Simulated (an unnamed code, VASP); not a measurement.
## TiSe2 in VASP and in the unnamed code

INCAR

```
SYSTEM = TiSe2
ALGO = Normal ; EDIFF = 1E-6
ENCUT = 500 ; GGA = PE
GGA_COMPAT = .False. ; ISIF = 2
ISMEAR = 0 ; KPAR = 4
LASPH = .True. ; LCHARG = .True.
LMAXMIX = 4 ; LORBIT = 11
LORBMOM = .True. ; LREAL = .False.
LSORBIT = .True. ; LVHAR = .True.
LWAVE = .False. ; MAGMOM = 0 0 0 0 0 0 0 0 0
NBANDS = 37 ; NELM = 200
PREC = Accurate ; SIGMA = 0.05
```

The input KPOINTS:

```
k-points
0
Gamma
  18 18 9
  0 0 0
```

POSCAR

```
TiSe2
1.0
    3.5431360632      0.0000000000      0.0000000000
   -1.7715680316      3.0684458398      0.0000000000
    0.0000000000      0.0000000000      6.6702112453
Ti Se
1 2
Direct
    0.0000000000      0.0000000000      0.0000000000
    0.3333333333      0.6666666667      0.2318608152
    0.6666666667      0.3333333333      0.7681391848
```

Input for the unnamed code:

```yaml
crystal:
  lattice:
    - [3.543136063202, 0.0, 0.0]
    - [-1.771568031601, 3.068445839798, 0.0]
    - [0.0, 0.0, 6.6702112453]
  atoms:
    - { symbol: Ti, position: [0.0, 0.0, 0.0] }
    - { symbol: Se, position: [0.3333333333333, 0.6666666666667, 0.2318608152] }
    - { symbol: Se, position: [0.6666666666667, 0.3333333333333, 0.7681391848] }
basis:
  ecutwfc: 420
  ecutrho_ratio: 4
kpoints:
  mp_grid: { grid: [18, 18, 9] }
hamiltonian:
  xc: pbe
scf:
  occupations: { method: gaussian, width: 0.05 }
output:
  forces: true
  stress: true
  write_density: true
  write_potential: true
  elf: true
  volumetric_format: npy
magnetization:
  noncollinear: true
  spin_orbit: true
```

Alike in both runs: task single point; functional PBE; k mesh 18 × 18 × 9; occupations gaussian, width 0.05 eV; non-collinear spin, spin-orbit coupling.

|  | VASP | unnamed code |
| --- | --- | --- |
| version | VASP 6.6.1 | unnamed code |
| potentials or method | VASP PAW PBE potentials, release 64 (Ti_sv, Se) | plane waves, PAW |
| plane-wave cutoff (eV) | 500 | 420 |
| valence electrons in the cell | 24 | 44 |

```tsv
	VASP	unnamed code	unnamed code less VASP
pressure (GPa)	0.1	0.0	-0.08
traceless stress, the component that is largest in VASP (GPa)	0.10	0.08	-0.015
rms of the force components (eV/Å)	0.012	0.003	-0.0084
```

Atom by atom the forces differ by 0.008 eV/Å (rms over components). VASP's potentials hold 24 valence electrons a cell and the unnamed code's 44, so a difference there can come from the potentials and not from the codes.

Time and hardware:

- unnamed code: 89 s of wall time on 4 threads of an AMD EPYC 7R43 (Zen 3), started by `dft run input.yaml --threads 4 --pin off --max-ram 7168MiB --backend cpu --events-out ev --progress --plain --runs-dir out`.

Each run was timed once on a shared host, so it is rough. A time includes anything else that the run computed. The unnamed code was a development build. These times show the scale of the cost.
